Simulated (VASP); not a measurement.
# InNiO3 (P1) in VASP: density of states with PBE

Aim: the density of states of InNiO3 with PBE.

Everything below comes from runs of VASP 6.6.1. Logs are shortened: lines on timing, memory, paths and dates and some standing lists are left out, and cuts for length are marked.

**1. The cell of the first run**

The typed cell holds 10 atoms: a = 3.308 Å, b = 3.323 Å, c = 12.241 Å, α = 91.43°, β = 85.92°, γ = 120.51°.

**2. Density of states, PBE**

Contents of POSCAR:

```
InNiO3
1.0
    3.3061850000     -0.0194230000      0.1185800000
   -1.6699140000      2.8729050000     -0.0414100000
    0.4339380000      0.0755530000     12.2332490000
In Ni O
2 2 6
Direct
    0.0196110000      0.0357660000      0.0114620000
    0.9671840000      0.0490870000      0.5115520000
    0.6624230000      0.3631560000      0.2339460000
    0.3019700000      0.6343270000      0.7614960000
    0.6498350000      0.3742150000      0.0968160000
    0.2666250000      0.5786300000      0.5954990000
    0.7248110000      0.3920910000      0.4260490000
    0.3153810000      0.5964280000      0.9219990000
    0.0572250000      0.0360010000      0.2375690000
    0.0118400000      0.0118570000      0.7261340000
```

Contents of INCAR.step1:

```
SYSTEM = InNiO3
ALGO = Normal ; EDIFF = 1E-6
ENCUT = 520 ; GGA = PE
ISIF = 2 ; ISMEAR = -1
LASPH = .TRUE. ; LCHARG = .TRUE.
LMAXMIX = 4 ; LREAL = .FALSE.
LWAVE = .FALSE. ; NBANDS = 52
NELM = 100 ; PREC = Accurate
SIGMA = 0.1
```

Contents of KPOINTS.step1:

```
Automatic mesh
0
Gamma
  6 6 2
  0.5 0 0.5
```

Contents of INCAR.step2:

```
SYSTEM = InNiO3
ALGO = Normal ; EDIFF = 1E-6
ENCUT = 520 ; GGA = PE
ICHARG = 11 ; ISIF = 2
ISMEAR = -5 ; LASPH = .TRUE.
LCHARG = .FALSE. ; LMAXMIX = 4
LORBIT = 10 ; LREAL = .FALSE.
LWAVE = .FALSE. ; NEDOS = 1001
NELM = 100 ; PREC = Accurate
SIGMA = 0.1
```

Contents of KPOINTS.step2:

```
k-points
0
G
  9 9 3
  0 0 0
```

Potentials or basis: VASP PAW PBE potentials, release 64 (In_d, Ni, O).

Launch:

```sh
$ cat potpaw_PBE.64/In_d/POTCAR potpaw_PBE.64/Ni/POTCAR potpaw_PBE.64/O/POTCAR > POTCAR
$ cp INCAR.step1 INCAR
$ cp KPOINTS.step1 KPOINTS
$ mpirun -np 1 vasp_std > vasp.out
$ cp INCAR.step2 INCAR
$ cp KPOINTS.step2 KPOINTS
$ mpirun -np 1 vasp_std > vasp.out
```

OUTCAR:

```text
SYSTEM = InNiO3
   EDIFF = 1E-6
   ENCUT = 520
   GGA = PE
   ICHARG = 11
   ISIF = 2
   ISMEAR = -5
   LASPH = .TRUE.
   LORBIT = 10
   LREAL = .FALSE.
   NELM = 100
   PREC = Accurate

 ion  position               nearest neighbor table
   1  0.020  0.036  0.011-   8 1.93   5 2.14   5 2.15   5 2.24   8 2.35   8 2.36   9 2.78   3 3.27
                             3 3.31   3 3.38   4 3.49
   2  0.967  0.049  0.512-   6 1.85   7 2.04   7 2.18   6 2.22   7 2.34   6 2.51  10 2.65   4 3.50
                             4 3.52
   3  0.662  0.363  0.234-   5 1.68   9 1.72   9 1.94   9 2.08   7 2.37   1 3.27   1 3.31   1 3.38

   4  0.302  0.634  0.761-  10 1.84   8 1.98  10 2.00  10 2.04   6 2.04   1 3.49   2 3.50   2 3.52

   5  0.650  0.374  0.097-   3 1.68   1 2.14   1 2.15   1 2.24
   6  0.267  0.579  0.595-   2 1.85   4 2.04   2 2.22   2 2.51
   7  0.725  0.392  0.426-   2 2.04   2 2.18   2 2.34   3 2.37
   8  0.315  0.596  0.922-   1 1.93   4 1.98   1 2.35   1 2.36
   9  0.057  0.036  0.238-   3 1.72   3 1.94   3 2.08   1 2.78
  10  0.012  0.012  0.726-   4 1.84   4 2.00   4 2.04   2 2.65

  LATTYP: Found a triclinic cell.
 ALAT       =     3.3083678338
 B/A-ratio  =     1.0044947087
 C/A-ratio  =     3.7000650120
 COS(alpha) =     0.0249300119
 COS(beta)  =     0.0712086574
 COS(gamma) =     0.5076864500

  Lattice vectors:

 A1 = (  -3.3061850000,   0.0194230000,  -0.1185800000)
 A2 = (  -1.6699140000,   2.8729050000,  -0.0414100000)
 A3 = (  -0.4339380000,  -0.0755530000, -12.2332490000)

Analysis of symmetry for initial positions (statically):
=====================================================================
 Subroutine PRICEL returns:
 Original cell was already a primitive cell.

 Routine SETGRP: Setting up the symmetry group for a
 triclinic supercell.

 Subroutine GETGRP returns: Found  1 space group operations
 (whereof  1 operations were pure point group operations)
 out of a pool of  2 trial point group operations.

The static configuration has the point symmetry C_1 .

Analysis of symmetry for dynamics (positions and initial velocities):
=====================================================================
 Subroutine PRICEL returns:
 Original cell was already a primitive cell.

 Routine SETGRP: Setting up the symmetry group for a
 triclinic supercell.

 Subroutine GETGRP returns: Found  1 space group operations
 (whereof  1 operations were pure point group operations)
 out of a pool of  2 trial point group operations.
[... 141 lines left out ...]
  Fermi-wavevector in a.u.,A,eV,Ry     =   1.459827  2.758674 28.995319  2.131096
  Thomas-Fermi vector in A             =   2.576349
   LORBIT       =     10    0 simple, 1 ext, 2 COOP (PROOUT), +10 PAW based schemes
   GGA     = PE    functional components
   LHFCALC =     F    Hartree Fock is set to
   AEXX    =    0.0000 exact exchange contribution
   IVDW    =     0    specifies the selected vdW correction
   LEPSILON=     F    determine dielectric tensor
   LRPA    =     F    only Hartree local field effects (RPA)
 non-spin polarized calculation
 Fermi weights with tetrahedron method with Bloechl corrections
  energy-cutoff  :      520.00
  volume of cell :      115.65
 maximum number of plane-waves:      3137
 NGX is ok and might be reduce to    28

 number of electron      81.9999999 magnetization

 Free energy of the ion-electron system (eV)
  ---------------------------------------------------
  ext. energy  EPLUGINS =         0.00000000
  ---------------------------------------------------
  free energy    TOTEN  =       -53.68183075 eV

  energy without entropy =      -53.68183075  energy(sigma->0) =      -53.68183075

 E-fermi :   5.6722     XC(G=0): -11.2164

 val. band max:        5.6760675242   @ k =   0.4444  -0.4444   0.3333
 cond. band min:       5.6743471685   @ k =   0.2222   0.1111  -0.0000
 fundamental gap:     -0.0017203557
 Fermi energy:         5.6721520246

 k-point     1 :       0.0000    0.0000    0.0000
  band No.  band energies     occupation
      1     -14.3310      2.00000
      2     -13.3708      2.00000
      3     -13.0394      2.00000
      4     -12.3202      2.00000
      5     -12.0601      2.00000
      6     -11.1397      2.00000
[... 1237 lines left out ...]
     48      12.7252      0.00000
     49      13.4101      0.00000

 [... further k-points ...]

------------------------ aborting loop because EDIFF is reached ----------------------------------------

  FORCE on cell =-STRESS in cart. coord.  units (eV):
  Direction    XX          YY          ZZ          XY          YZ          ZX
  --------------------------------------------------------------------------------------
  -------------------------------------------------------------------------------------
  Total        4.4313666     13.3240825      5.2395180      1.5594351     -0.9088022     -0.9627434
  in kB       61.3923689    184.5924878     72.5885375     21.6044902    -12.5905897    -13.3378939
  external PRESSURE =     106.1911314 kB  Pullay stress =       0.0000000 kB

 VOLUME and BASIS-vectors are now :
 -----------------------------------------------------------------------------
  energy-cutoff  :      520.00
  volume of cell :      115.65
      direct lattice vectors                 reciprocal lattice vectors
     3.306185000 -0.019423000  0.118580000     0.303926009  0.176489903 -0.011870876
    -1.669914000  2.872905000 -0.041410000     0.002132055  0.349286832 -0.002232837
     0.433938000  0.075553000 12.233249000    -0.002938815 -0.000528413  0.081851942

 POSITION                                       TOTAL-FORCE (eV/Angst)
 -----------------------------------------------------------------------------------
      0.01009      0.10324      0.14106        -0.301743     -2.859896      0.759481
      3.33770      0.16089      6.37060         1.198083     -5.030321     -2.568371
      1.68517      1.04812      2.92543         1.824190      0.902645      5.013905
      0.26954      1.87403      9.32511         0.214426     -0.076699     -2.287260
      1.56558      1.06978      1.24594         0.790856      0.123677     -3.508987
      0.17366      1.70216      7.29254         0.368376      5.472756      3.461247
      1.92648      1.14455      5.28168        -1.577977      0.310712     -1.803853
      0.44681      1.77702     11.29174        -0.225076      3.157859     -1.981331
      0.23217      0.12027      2.91154        -2.057112     -0.980245      0.389177
      0.33444      0.08870      8.88389        -0.234021     -1.020487      2.525992
 -----------------------------------------------------------------------------------
    total drift:                                0.013695     -0.004742     -0.005718

  FREE ENERGIE OF THE ION-ELECTRON SYSTEM (eV)
  ---------------------------------------------------
  free  energy   TOTEN  =       -53.6818307543 eV

  energy  without entropy=      -53.6818307543  energy(sigma->0) =      -53.68183075

 total charge

# of ion       s       p       d       tot
------------------------------------------
    1        0.682   0.690  10.084  11.456
    2        0.690   0.767  10.110  11.567
    3        0.470   0.627   8.330   9.427
    4        0.387   0.487   8.161   9.035
    5        1.575   3.496   0.000   5.071
    6        1.581   3.446   0.000   5.027
    7        1.570   3.397   0.000   4.967
    8        1.565   3.446   0.000   5.012
    9        1.582   3.382   0.000   4.963
   10        1.592   3.292   0.000   4.884
--------------------------------------------------
tot         11.694  23.030  36.685  71.408
```

Wall time 6.4 min (1 thread of Intel Xeon 6975P-C (Granite Rapids), shared host); peak memory 0.66 GiB.

What came out:

- Valence electrons inside the program's atomic spheres: In 11.46, 11.57; Ni 9.43, 9.04; O 5.07, 5.03, 4.97, 5.01, 4.96, 4.88

Levels at points of the mesh, in eV from the Fermi level:
```tsv
k point	band 38	band 39	band 40	band 41	band 42	band 43	band 44	band 45
(0.00, 0.00, 0.00)	-0.53	-0.36	0.11	0.98	0.99	1.17	1.38	1.75
```

Caveat: the k points lie up to 0.37 Å⁻¹ apart; spin-orbit coupling is left out, which moves the levels of the heavy elements; the run has no spin polarisation; semilocal functionals often make such compounds metallic where correlation or magnetic order opens a gap, which also shifts bond lengths; tetrahedron occupations give inexact forces and stress in metals. Spin polarisation is off, so any magnetic state and its effect on volume and gap are missing.
